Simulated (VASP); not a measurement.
# PbO2 (Fm-3m) in VASP: vibrations by perturbation theory with LDA

Aim: the vibrations by perturbation theory of PbO2 with LDA.

Program: VASP 6.6.1. These are calculated values, not measurements. Logs are shortened: lines on timing, memory, paths and dates and some standing lists are left out, and cuts for length are marked.

## 1. The cell of the first run

The structure is cubic, space group Fm-3m (No. 225). Conventional cell: a = 5.140 Å, b = 5.140 Å, c = 5.140 Å, α = 90.00°, β = 90.00°, γ = 90.00°. Pb (site symmetry m-3m) has 8 O at 2.23 Å within 2.9 Å. Within 2.9 Å of O (site symmetry -43m) lie 4 Pb at 2.23 Å and 6 O at 2.57 Å.

## 2. Vibrations by perturbation theory, LDA

INCAR

```
SYSTEM = PbO2
  PREC = Accurate
  ENCUT = 600
  EDIFF = 1E-8
  ISMEAR = -1
  SIGMA = 0.05
  LREAL = .False.
  LASPH = .True.
  NELM = 120
  ALGO = Normal
  ISIF = 2
  LWAVE = .False.
  LCHARG = .False.
  GGA = CA
  IBRION = 8
  NSW = 1
  GGA_COMPAT = .False.
```

KPOINTS

```
Automatic mesh
0
Gamma
  6 6 6
  0 0 0
```

POSCAR

```
PbO2
1.0
    0.0000000000      2.5700000000      2.5700000000
    2.5700000000      0.0000000000      2.5700000000
    2.5700000000      2.5700000000      0.0000000000
Pb O
1 2
Direct
    0.0000000000      0.0000000000      0.0000000000
    0.2500000000      0.2500000000      0.2500000000
    0.7500000000      0.7500000000      0.7500000000
```

Potentials or basis: VASP PAW LDA potentials, release 64 (Pb_d, O).

Command:

```bash
$ cat potpaw_LDA.64/Pb_d/POTCAR potpaw_LDA.64/O/POTCAR > POTCAR
$ mpirun -np 1 vasp_std > vasp.out
```

OUTCAR:

```text
SYSTEM = PbO2
   PREC = Accurate
   ENCUT = 600
   EDIFF = 1E-8
   ISMEAR = -1
   LREAL = .False.
   LASPH = .True.
   NELM = 120
   ISIF = 2
   GGA = CA
   IBRION = 8
   NSW = 1

 ion  position               nearest neighbor table
   1  0.000  0.000  0.000-   3 2.23   3 2.23   3 2.23   2 2.23   3 2.23   2 2.23   2 2.23   2 2.23

   2  0.250  0.250  0.250-   1 2.23   1 2.23   1 2.23   1 2.23
   3  0.750  0.750  0.750-   1 2.23   1 2.23   1 2.23   1 2.23

  LATTYP: Found a face centered cubic cell.
 ALAT       =     5.1400000000

  Lattice vectors:

 A1 = (   0.0000000000,   2.5700000000,   2.5700000000)
 A2 = (   2.5700000000,   0.0000000000,   2.5700000000)
 A3 = (   2.5700000000,   2.5700000000,   0.0000000000)

Analysis of symmetry for initial positions (statically):
=====================================================================
 Subroutine PRICEL returns:
 Original cell was already a primitive cell.

 Routine SETGRP: Setting up the symmetry group for a
 face centered cubic supercell.

 Subroutine GETGRP returns: Found 48 space group operations
 (whereof 48 operations were pure point group operations)
 out of a pool of 48 trial point group operations.

The static configuration has the point symmetry O_h .

Analysis of symmetry for dynamics (positions and initial velocities):
=====================================================================
 Subroutine PRICEL returns:
 Original cell was already a primitive cell.

 Routine SETGRP: Setting up the symmetry group for a
 face centered cubic supercell.

 Subroutine GETGRP returns: Found 48 space group operations
 (whereof 48 operations were pure point group operations)
 out of a pool of 48 trial point group operations.

The dynamic configuration has the point symmetry O_h .

 Subroutine INISYM returns: Found 48 space group operations
 (whereof 48 operations are pure point group operations),
 and found     1 'primitive' translations

----------------------------------------------------------------------------------------

                                     Primitive cell

  volume of cell :      33.9492

  direct lattice vectors                    reciprocal lattice vectors
     0.000000000  2.570000000  2.570000000    -0.194552529  0.194552529  0.194552529
     2.570000000  0.000000000  2.570000000     0.194552529 -0.194552529  0.194552529
     2.570000000  2.570000000  0.000000000     0.194552529  0.194552529 -0.194552529

  length of vectors
     3.634528855  3.634528855  3.634528855     0.336974865  0.336974865  0.336974865

  position of ions in fractional coordinates (direct lattice)
     0.000000000  0.000000000  0.000000000
     0.250000000  0.250000000  0.250000000
     0.750000000  0.750000000  0.750000000

  ion indices of the primitive-cell ions
   primitive index   ion index
                 1           1
                 2           2
                 3           3

----------------------------------------------------------------------------------------

 KPOINTS: Automatic mesh

Automatic generation of k-mesh.
 Grid dimensions read from file:
 generate k-points for:    6    6    6

 Generating k-lattice:

  Cartesian coordinates                     Fractional coordinates (reciprocal lattice)
    -0.032425422  0.032425422  0.032425422     0.166666667  0.000000000  0.000000000
     0.032425422 -0.032425422  0.032425422     0.000000000  0.166666667  0.000000000
     0.032425422  0.032425422 -0.032425422     0.000000000  0.000000000  0.166666667

  Length of vectors
     0.056162478  0.056162478  0.056162478

  Shift w.r.t. Gamma in fractional coordinates (k-lattice)
     0.000000000  0.000000000  0.000000000

 Subroutine IBZKPT returns following result:
 ===========================================

 Found     16 irreducible k-points:

 Following reciprocal coordinates:
[... 32 lines left out ...]
   LASPH  =      T    aspherical Exc in radial PAW
   ENCUT  =  600.0 eV  44.10 Ry    6.64 a.u.   7.26  7.26  7.26*2*pi/ulx,y,z
   NELM   =    120;   NELMIN=  2; NELMDL= -5     # of ELM steps
   EDIFF  = 0.1E-07   stopping-criterion for ELM
   LREAL  =      F    real-space projection
   EDIFFG = 0.1E-06   stopping-criterion for IOM
   NSW    =      1    number of steps for IOM
   IBRION =      8    ionic relax: 0-MD 1-quasi-New 2-CG
   NFREE  =      0    steps in history (QN), initial steepest desc. (CG)
   ISIF   =      2    stress and relaxation
   ISYM   =      2    0-nonsym 1-usesym 2-fastsym
   POTIM  = 0.5000    time-step for ionic-motion
   TEBEG  =    0.0;   TEEND  =   0.0 temperature during run
   PSTRESS=    0.0 pullay stress
   NELECT =      26.0000    total number of electrons
   NUPDOWN=      -1.0000    fix difference up-down
   EMIN   =  10.00;   EMAX   =-10.00  energy-range for DOS
   EFERMI =   0.00;   METHOD = LEGACY
   ISMEAR =    -1;   SIGMA  =   0.05  broadening in eV -4-tet -1-fermi 0-gaus
   EFERMI_NEDOS =   21; number of points for ismear=-14 and -15
   IALGO  =     38    algorithm
   IMIX   =      4    mixing-type and parameters
     AMIX     =   0.40;   BMIX     =  1.00
     AMIX_MAG =   1.60;   BMIX_MAG =  1.00
  volume/ion in A,a.u.               =      11.32        76.37
  Fermi-wavevector in a.u.,A,eV,Ry     =   1.497808  2.830447 30.523704  2.243429
  Thomas-Fermi vector in A             =   2.609648
   LORBIT       =      0    0 simple, 1 ext, 2 COOP (PROOUT), +10 PAW based schemes
   GGA     = CA    functional components
   LHFCALC =     F    Hartree Fock is set to
   AEXX    =    0.0000 exact exchange contribution
   IVDW    =     0    specifies the selected vdW correction
   LEPSILON=     F    determine dielectric tensor
   LRPA    =     F    only Hartree local field effects (RPA)
 non-spin polarized calculation
  energy-cutoff  :      600.00
  volume of cell :       33.95
 maximum number of plane-waves:      1158
 NGX is ok and might be reduce to    30

--------------------------------------- Ionic step        1  -------------------------------------------

 number of electron      25.9999996 magnetization

 Free energy of the ion-electron system (eV)
  ---------------------------------------------------
  ext. energy  EPLUGINS =         0.00000000
  ---------------------------------------------------
  free energy    TOTEN  =       -18.00935797 eV

  energy without entropy =      -18.00770897  energy(sigma->0) =      -18.00853347

 E-fermi :   7.5689     XC(G=0): -12.4865

 val. band max:        7.4476947839   @ k =  -0.3333   0.5000   0.1667
 cond. band min:       8.4679847995   @ k =   0.1667   0.1667   0.0000
 fundamental gap:      1.0202900156
 Fermi energy:         7.5689291423

 k-point     1 :       0.0000    0.0000    0.0000
  band No.  band energies     occupation
      1     -12.2206      2.00000
      2      -8.4979      2.00000
      3      -8.4979      2.00000
      4      -8.4979      2.00000
      5      -8.1768      2.00000
      6      -8.0273      2.00000
[... 299 lines left out ...]
      6      -7.4080      2.00000
[... 9 lines left out ...]
     16      16.4817      0.00000
     17      18.2314      0.00000

------------------------ aborting loop because EDIFF is reached ----------------------------------------

  FORCE on cell =-STRESS in cart. coord.  units (eV):
  Direction    XX          YY          ZZ          XY          YZ          ZX
  --------------------------------------------------------------------------------------
  -------------------------------------------------------------------------------------
  Total        3.5005990      3.5005990      3.5005990      0.0000000      0.0000000     -0.0000000
  in kB      165.2051499    165.2051499    165.2051499      0.0000000      0.0000000     -0.0000000
  external PRESSURE =     165.2051499 kB  Pullay stress =       0.0000000 kB

 VOLUME and BASIS-vectors are now :
 -----------------------------------------------------------------------------
  energy-cutoff  :      600.00
  volume of cell :       33.95
      direct lattice vectors                 reciprocal lattice vectors
     0.000000000  2.570000000  2.570000000    -0.194552529  0.194552529  0.194552529
     2.570000000  0.000000000  2.570000000     0.194552529 -0.194552529  0.194552529
     2.570000000  2.570000000  0.000000000     0.194552529  0.194552529 -0.194552529

 POSITION                                       TOTAL-FORCE (eV/Angst)
 -----------------------------------------------------------------------------------
      0.00000      0.00000      0.00000        -0.000000     -0.000000      0.000000
      1.28500      1.28500      1.28500        -0.000000     -0.000000     -0.000000
      3.85500      3.85500      3.85500         0.000000      0.000000      0.000000
 -----------------------------------------------------------------------------------
    total drift:                                0.000000     -0.000000      0.000000

  FREE ENERGIE OF THE ION-ELECTRON SYSTEM (eV)
  ---------------------------------------------------
  free  energy   TOTEN  =       -18.0093579738 eV

  energy  without entropy=      -18.0077089687  energy(sigma->0) =      -18.00853347

[... ionic steps 2 to 3 ...]

--------------------------------------- Ionic step        4  -------------------------------------------

------------------------ aborting loop because EDIFF is reached ----------------------------------------

[... ionic steps 5 to 6 ...]

--------------------------------------- Ionic step        7  -------------------------------------------

 Free energy of the ion-electron system (eV)
  ---------------------------------------------------
  ---------------------------------------------------
  free energy    TOTEN  =        -0.36030118 eV

  energy without entropy =       -0.36030118

------------------------ aborting loop because EDIFF is reached ----------------------------------------

 INTERNAL STRAIN TENSOR  FOR ION    2  DIRECTION 1   (eV/Angst):
 -----------------------------------------------------------------------------
     0.00681  0.00000  0.00000
     0.00000 -0.00772 -5.49365
     0.00000 -5.49365 -0.00772

 INTERNAL STRAIN TENSOR FOR ION    3 for displacements in x,y,z  (eV/Angst):
          X           Y           Z          XY          YZ          ZX
  --------------------------------------------------------------------------------
  x     0.00000     0.00000     0.00000     0.00000     5.49365     0.00000
  y     0.00000     0.00000     0.00000     0.00000     0.00000     5.49365
  z     0.00000     0.00000     0.00000     5.49365     0.00000     0.00000

 SECOND DERIVATIVES (NOT SYMMETRIZED)
 ------------------------------------
               1X          1Y          1Z          2X          2Y          2Z          3X          3Y          3Z
  1X   -11.583447    0.000000    0.000000    5.791724    0.000000    0.000000    5.791724    0.000000    0.000000
  1Y     0.000000  -11.583447    0.000000    0.000000    5.791724    0.000000    0.000000    5.791724    0.000000
  1Z     0.000000    0.000000  -11.583447    0.000000    0.000000    5.791724    0.000000    0.000000    5.791724
  2X     5.775464    0.000000    0.000000  -10.465415    0.000000    0.000000    4.689951    0.000000    0.000000
  2Y     0.000000    5.775464    0.000000    0.000000  -10.465415    0.000000    0.000000    4.689951   -0.000000
  2Z     0.000000    0.000000    5.775464    0.000000    0.000000  -10.465415    0.000000   -0.000000    4.689951
  3X     5.775464    0.000000    0.000000    4.689951    0.000000    0.000000  -10.465415    0.000000    0.000000
  3Y     0.000000    5.775464    0.000000    0.000000    4.689951   -0.000000    0.000000  -10.465415    0.000000
  3Z     0.000000    0.000000    5.775464    0.000000   -0.000000    4.689951    0.000000    0.000000  -10.465415

 Eigenvectors and eigenvalues of the dynamical matrix
 ----------------------------------------------------

   1 f  =   15.215070 THz    95.599105 2PiTHz  507.520109 cm-1    62.924446 meV
             X         Y         Z           dx          dy          dz
      0.000000  0.000000  0.000000    -0.000000   -0.000000   -0.000000
      1.285000  1.285000  1.285000     0.705687    0.044781    0.000000
      3.855000  3.855000  3.855000    -0.705687   -0.044781    0.000000
[... 43 lines left out ...]
   9 f/i=    0.004835 THz     0.030379 2PiTHz    0.161275 cm-1     0.019996 meV
             X         Y         Z           dx          dy          dz
      0.000000  0.000000  0.000000     0.248100    0.896164   -0.035082
      1.285000  1.285000  1.285000     0.069040    0.249381   -0.009763
      3.855000  3.855000  3.855000     0.069040    0.249381   -0.009763

--------------------------------------------------------------------------------------------------------

 ELASTIC MODULI CONTR FROM IONIC RELAXATION (kBar)
 Direction    XX          YY          ZZ          XY          YZ          ZX
 --------------------------------------------------------------------------------
 XX           0.0000      0.0000      0.0000      0.0000      0.0000      0.0000
 YY           0.0000      0.0000      0.0000      0.0000      0.0000      0.0000
 ZZ           0.0000      0.0000      0.0000      0.0000      0.0000      0.0000
 XY           0.0000      0.0000      0.0000   -187.9604     -0.0000      0.0000
 YZ           0.0000      0.0000      0.0000     -0.0000   -187.9604     -0.0000
 ZX           0.0000      0.0000      0.0000      0.0000     -0.0000   -187.9604
 --------------------------------------------------------------------------------
```

It took 1.9 min on 1 thread of Intel Xeon 8481C, shared host; peak memory 0.22 GiB.

What came out:

- Highest phonon frequency at Γ, LO-TO splitting left out: 508 cm⁻¹

Phonon frequencies in cm⁻¹ (negative: imaginary):
```tsv
q point	frequencies
(0.000, 0.000, 0.000)	0 0 0 337 337 337 508 508 508
```

Caveat: the cell stands under pressure or tension, which shifts response properties; spin-orbit coupling is left out, which moves the levels of the heavy elements.
